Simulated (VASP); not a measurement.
Crystal: WSe.

```
W Se
1.0
     0.00000    3.12339    3.12339
     3.12339    0.00000    3.12339
     3.12339    3.12339    0.00000
W Se
1 1
Direct
  0.00000 0.00000 0.00000
  0.25000 0.25000 0.25000
```

Base run:

- Program: VASP 6.6.1
- Functional: PBE
- Potentials or basis: VASP PAW PBE potentials, release 64 (W_sv, Se)
- Cutoff: 500 eV
- k mesh: 12 × 12 × 12
- Occupations: gaussian, width 0.1 eV
- Spin: no spin polarisation
- Hubbard terms: W d U = 6.2 eV

Its results: band gap on the k mesh 0.03 eV (least direct gap 0.58 eV); pressure -4.8 GPa.

Task: The run is repeated on the same cell with these changes: spin from no spin polarisation to collinear spin; further incar settings from ALGO = All; EDIFF = 1e-06; NBANDS = 17 to ALGO = All; EDIFF = 1e-06; NBANDS = 21. What comes out?

Result: Band gap on the k mesh zero (filled and empty bands overlap); pressure -1.7 GPa; net moment 4.00 μB per cell; site moments W +3.24; Se -0.20 μB.

Caveats: spin-orbit coupling is left out, which moves the levels of the heavy elements; the cell stands under tension (at least some runs); the smearing spreads over this small gap (at least some runs).

A k mesh can miss the band edges.

Timing: of two timed runs behind this (PBE+U single point; inputs of 2 atoms), the shorter needed 19 s of wall time and the longer 90 s, on 4 MPI ranks of Intel Xeon 6975P-C (Granite Rapids) or Intel Xeon Platinum 8259CL (Skylake/Cascade Lake). Launch command: `mpirun -np 4 vasp_std > vasp.out`. The hosts were shared, so the times are rough.
